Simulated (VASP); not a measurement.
# Cr2Ni (P6/mmm) in VASP: notebook

The runs below take Cr2Ni through single point, relaxation of cell and atoms, with PBE.

Program: VASP 6.6.1. These are calculated values, not measurements. Logs are shortened: lines on timing, memory, paths and dates and some standing lists are left out, and cuts for length are marked.

### 1 The cell of the first run

It takes space group P6/mmm (No. 191, hexagonal). Conventional cell: a = 4.059 Å, b = 4.059 Å, c = 2.397 Å, α = 90.00°, β = 90.00°, γ = 120.00°. Within 3.1 Å of Cr (site symmetry -6m2) lie 5 Cr at 2.34 to 2.40 Å and 6 Ni at 2.63 Å. Ni (site symmetry 6/mmm) has 2 Ni at 2.40 Å and 12 Cr at 2.63 Å within 3.2 Å.

### 2 Single point, PBE

File INCAR:

```
PREC     = Accurate       # precision mode
ENCUT    = 520            # plane-wave cutoff, eV
EDIFF    = 1E-6           # SCF threshold, eV
ISMEAR   = 0              # smearing method
SIGMA    = 0.1            # smearing width, eV
LREAL    = False          # projectors in reciprocal space
LASPH    = True           # aspherical terms in the spheres
NELM     = 100            # most SCF steps
ALGO     = Fast           # electronic algorithm
ISIF     = 2              # what is computed and relaxed
LWAVE    = False          # write WAVECAR
LCHARG   = False          # write CHGCAR
GGA      = PE             # functional
NBANDS   = 24             # bands
```

File KPOINTS:

```
Automatic mesh
0
Gamma
  6 6 6
```

File POSCAR:

```
Cr2Ni
1.0
    4.0585469327      0.0000000000      0.0000000000
   -2.0292734664      3.5148047461      0.0000000000
    0.0000000000      0.0000000000      2.3967897365
Cr Ni
2 1
Direct
    0.3333333333      0.6666666667      0.5000000000
    0.6666666667      0.3333333333      0.5000000000
    0.0000000000      0.0000000000      0.0000000000
```

Potentials or basis: VASP PAW PBE potentials, release 64 (Cr_pv, Ni).

Command:

```sh
$ cat potpaw_PBE.64/Cr_pv/POTCAR potpaw_PBE.64/Ni/POTCAR > POTCAR
$ mpirun -np 1 vasp_std > vasp.out
```

OUTCAR:

```text
PREC = Accurate
   ENCUT = 520
   EDIFF = 1E-6
   ISMEAR = 0
   LREAL = False
   LASPH = True
   NELM = 100
   ISIF = 2
   GGA = PE

 ion  position               nearest neighbor table
   1  0.333  0.667  0.500-   2 2.34   2 2.34   2 2.34   3 2.63   3 2.63   3 2.63   3 2.63   3 2.63
                             3 2.63
   2  0.667  0.333  0.500-   1 2.34   1 2.34   1 2.34   3 2.63   3 2.63   3 2.63   3 2.63   3 2.63
                             3 2.63
   3  0.000  0.000  0.000-   1 2.63   2 2.63   1 2.63   2 2.63   1 2.63   1 2.63   2 2.63   2 2.63
                             2 2.63   2 2.63   1 2.63   1 2.63

  LATTYP: Found a hexagonal cell.
 ALAT       =     4.0585469327
 C/A-ratio  =     0.5905536578

  Lattice vectors:

 A1 = (   4.0585469327,   0.0000000000,   0.0000000000)
 A2 = (  -2.0292734664,   3.5148047461,   0.0000000000)
 A3 = (   0.0000000000,   0.0000000000,   2.3967897365)

Analysis of symmetry for initial positions (statically):
=====================================================================
 Subroutine PRICEL returns:
 Original cell was already a primitive cell.

 Routine SETGRP: Setting up the symmetry group for a
 hexagonal supercell.

 Subroutine GETGRP returns: Found 24 space group operations
 (whereof 24 operations were pure point group operations)
 out of a pool of 24 trial point group operations.

The static configuration has the point symmetry D_6h.

Analysis of symmetry for dynamics (positions and initial velocities):
=====================================================================
 Subroutine PRICEL returns:
 Original cell was already a primitive cell.

 Routine SETGRP: Setting up the symmetry group for a
 hexagonal supercell.

 Subroutine GETGRP returns: Found 24 space group operations
 (whereof 24 operations were pure point group operations)
 out of a pool of 24 trial point group operations.

The dynamic configuration has the point symmetry D_6h.

 Subroutine INISYM returns: Found 24 space group operations
 (whereof 24 operations are pure point group operations),
 and found     1 'primitive' translations

----------------------------------------------------------------------------------------

                                     Primitive cell

  volume of cell :      34.1902

  direct lattice vectors                    reciprocal lattice vectors
     4.058546933  0.000000000  0.000000000     0.246393603  0.142255413  0.000000000
    -2.029273466  3.514804746  0.000000000     0.000000000  0.284510826  0.000000000
     0.000000000  0.000000000  2.396789737     0.000000000  0.000000000  0.417224751

  length of vectors
     4.058546933  4.058546933  2.396789737     0.284510826  0.284510826  0.417224751

  position of ions in fractional coordinates (direct lattice)
     0.333333333  0.666666667  0.500000000
     0.666666667  0.333333333  0.500000000
     0.000000000  0.000000000  0.000000000

  ion indices of the primitive-cell ions
   primitive index   ion index
                 1           1
                 2           2
                 3           3

----------------------------------------------------------------------------------------

 KPOINTS: Automatic mesh

Automatic generation of k-mesh.
 Grid dimensions read from file:
 generate k-points for:    6    6    6

 Generating k-lattice:

  Cartesian coordinates                     Fractional coordinates (reciprocal lattice)
     0.041065600  0.023709235  0.000000000     0.166666667  0.000000000  0.000000000
     0.000000000  0.047418471  0.000000000     0.000000000  0.166666667  0.000000000
     0.000000000  0.000000000  0.069537458     0.000000000  0.000000000  0.166666667

  Length of vectors
     0.047418471  0.047418471  0.069537458

  Shift w.r.t. Gamma in fractional coordinates (k-lattice)
     0.000000000  0.000000000  0.000000000

 Subroutine IBZKPT returns following result:
 ===========================================

 Found     28 irreducible k-points:

 Following reciprocal coordinates:
            Coordinates               Weight
  0.000000  0.000000  0.000000      1.000000
  0.166667  0.000000  0.000000      6.000000
  0.333333  0.000000  0.000000      6.000000
  0.500000  0.000000  0.000000      3.000000
  0.166667  0.166667  0.000000      6.000000
  0.333333  0.166667  0.000000     12.000000
[... 16 lines left out ...]
  0.166667  0.000000  0.500000      6.000000
  0.333333  0.000000  0.500000      6.000000
 [... further k-points ...]
   k-points           NKPTS =     28   k-points in BZ     NKDIM =     28   number of bands    NBANDS=     24
   number of dos      NEDOS =    301   number of ions     NIONS =      3
   total plane-waves  NPLWV =  16200
   dimension x,y,z NGX =    30 NGY =   30 NGZ =   18
   dimension x,y,z NGXF=    60 NGYF=   60 NGZF=   36
   ions per type =               2   1
   NGX,Y,Z   is equivalent  to a cutoff of  12.29, 12.29, 12.49 a.u.
   NGXF,Y,Z  is equivalent  to a cutoff of  24.58, 24.58, 24.97 a.u.
 SYSTEM =  unknown system
   PREC   = accura    normal or accurate (medium, high low for compatibility)
   ISTART =      0    job   : 0-new  1-cont  2-samecut
   ICHARG =      2    charge: 1-file 2-atom 10-const
   ISPIN  =      1    spin polarized calculation?
   LNONCOLLINEAR =      F non collinear calculations
   LSORBIT =      F    spin-orbit coupling
   LASPH  =      T    aspherical Exc in radial PAW
   ENCUT  =  520.0 eV  38.22 Ry    6.18 a.u.   7.55  7.55  4.46*2*pi/ulx,y,z
   NELM   =    100;   NELMIN=  2; NELMDL= -5     # of ELM steps
   EDIFF  = 0.1E-05   stopping-criterion for ELM
   LREAL  =      F    real-space projection
   EDIFFG = 0.1E-04   stopping-criterion for IOM
   NSW    =      0    number of steps for IOM
   IBRION =     -1    ionic relax: 0-MD 1-quasi-New 2-CG
   NFREE  =      0    steps in history (QN), initial steepest desc. (CG)
   ISIF   =      2    stress and relaxation
   ISYM   =      2    0-nonsym 1-usesym 2-fastsym
   POTIM  = 0.5000    time-step for ionic-motion
   TEBEG  =    0.0;   TEEND  =   0.0 temperature during run
   PSTRESS=    0.0 pullay stress
   NELECT =      34.0000    total number of electrons
   NUPDOWN=      -1.0000    fix difference up-down
   EMIN   =  10.00;   EMAX   =-10.00  energy-range for DOS
   EFERMI =   0.00;   METHOD = LEGACY
   ISMEAR =     0;   SIGMA  =   0.10  broadening in eV -4-tet -1-fermi 0-gaus
   EFERMI_NEDOS =   21; number of points for ismear=-14 and -15
   IALGO  =     68    algorithm
   IMIX   =      4    mixing-type and parameters
     AMIX     =   0.40;   BMIX     =  1.00
     AMIX_MAG =   1.60;   BMIX_MAG =  1.00
  volume/ion in A,a.u.               =      11.40        76.91
  Fermi-wavevector in a.u.,A,eV,Ry     =   1.634057  3.087920 36.329496  2.670143
  Thomas-Fermi vector in A             =   2.725759
   LORBIT       =      0    0 simple, 1 ext, 2 COOP (PROOUT), +10 PAW based schemes
   GGA     = PE    functional components
   LHFCALC =     F    Hartree Fock is set to
   AEXX    =    0.0000 exact exchange contribution
   IVDW    =     0    specifies the selected vdW correction
   LEPSILON=     F    determine dielectric tensor
   LRPA    =     F    only Hartree local field effects (RPA)
 non-spin polarized calculation
 RMM-DIIS sequential band-by-band and
 Gauss-broadening in eV      SIGMA  =   0.10
  energy-cutoff  :      520.00
  volume of cell :       34.19
 maximum number of plane-waves:       937
   NGX = 15   NGY = 15   NGZ =  9

 number of electron      34.0000004 magnetization

 Free energy of the ion-electron system (eV)
  ---------------------------------------------------
  ext. energy  EPLUGINS =         0.00000000
  ---------------------------------------------------
  free energy    TOTEN  =       -23.91676965 eV

  energy without entropy =      -23.88594899  energy(sigma->0) =      -23.90135932

 E-fermi :  10.2544     XC(G=0): -13.4812

 val. band max:       10.2523970760   @ k =   0.1667   0.1667   0.3333
 cond. band min:      10.2579283053   @ k =   0.3333   0.0000   0.3333
 fundamental gap:      0.0055312293
 Fermi energy:        10.2544320971

 k-point     1 :       0.0000    0.0000    0.0000
  band No.  band energies     occupation
      1     -32.7965      2.00000
      2     -32.7965      2.00000
      3     -32.2877      2.00000
      4     -32.1527      2.00000
      5     -32.1485      2.00000
      6     -32.1485      2.00000
[... 16 lines left out ...]
     23      17.6909      0.00000
     24      17.6909      0.00000

 k-point     2 :       0.1667    0.0000    0.0000
  band No.  band energies     occupation
      1     -32.8119      2.00000
      2     -32.7661      2.00000
      3     -32.2798      2.00000
      4     -32.1811      2.00000
      5     -32.1607      2.00000
      6     -32.1322      2.00000
[... 16 lines left out ...]
     23      15.2856      0.00000
     24      15.6442      0.00000

 k-point     3 :       0.3333    0.0000    0.0000
  band No.  band energies     occupation
      1     -32.8407      2.00000
      2     -32.6933      2.00000
      3     -32.2594      2.00000
      4     -32.2580      2.00000
      5     -32.1813      2.00000
      6     -32.1017      2.00000
[... 16 lines left out ...]
     23      13.3120      0.00000
     24      13.6289      0.00000
[... 514 lines left out ...]
 k-point    23 :       0.1667    0.0000    0.5000
  band No.  band energies     occupation
      1     -33.1023      2.00000
      2     -32.9168      2.00000
      3     -32.7014      2.00000
      4     -32.6577      2.00000
      5     -32.0994      2.00000
      6     -32.0537      2.00000
[... 16 lines left out ...]
     23      15.0834      0.00000
     24      20.2544      0.00000

 k-point    24 :       0.3333    0.0000    0.5000
  band No.  band energies     occupation
      1     -33.0699      2.00000
      2     -32.9489      2.00000
      3     -32.7289      2.00000
      4     -32.5868      2.00000
      5     -32.1729      2.00000
      6     -32.0250      2.00000
[... 16 lines left out ...]
     23      15.0221      0.00000
     24      18.2283      0.00000

 [... further k-points ...]

------------------------ aborting loop because EDIFF is reached ----------------------------------------

  FORCE on cell =-STRESS in cart. coord.  units (eV):
  Direction    XX          YY          ZZ          XY          YZ          ZX
  --------------------------------------------------------------------------------------
  -------------------------------------------------------------------------------------
  Total        0.0009307      0.0009307     -0.0598621     -0.0000000     -0.0000000     -0.0000000
  in kB        0.0436111      0.0436111     -2.8051790     -0.0000000     -0.0000000     -0.0000000
  external PRESSURE =      -0.9059856 kB  Pullay stress =       0.0000000 kB

 VOLUME and BASIS-vectors are now :
 -----------------------------------------------------------------------------
  energy-cutoff  :      520.00
  volume of cell :       34.19
      direct lattice vectors                 reciprocal lattice vectors
     4.058546933  0.000000000  0.000000000     0.246393603  0.142255413  0.000000000
    -2.029273466  3.514804746  0.000000000     0.000000000  0.284510826  0.000000000
     0.000000000  0.000000000  2.396789737     0.000000000  0.000000000  0.417224751

 POSITION                                       TOTAL-FORCE (eV/Angst)
 -----------------------------------------------------------------------------------
     -0.00000      2.34320      1.19839        -0.000000      0.000000     -0.000000
      2.02927      1.17160      1.19839         0.000000     -0.000000      0.000000
      0.00000      0.00000      0.00000        -0.000000      0.000000      0.000000
 -----------------------------------------------------------------------------------
    total drift:                               -0.000000      0.000000      0.000000

  FREE ENERGIE OF THE ION-ELECTRON SYSTEM (eV)
  ---------------------------------------------------
  free  energy   TOTEN  =       -23.9167696453 eV

  energy  without entropy=      -23.8859489855  energy(sigma->0) =      -23.90135932
```

It took 40 s on 1 thread of Intel Xeon Platinum 8375C at 2.90GHz (Ice Lake), shared host; peak memory 0.15 GiB.

Results:

* Free energy: -23.9168 eV
* Pressure: -0.1 GPa
* Band gap on the k mesh: zero (band 17 reaches 10.63 eV, above the bottom of band 18 at 9.76 eV)

Caveat: the k points lie up to 0.44 Å⁻¹ apart; the run has no spin polarisation.

(Continued in part 2 of 2.)
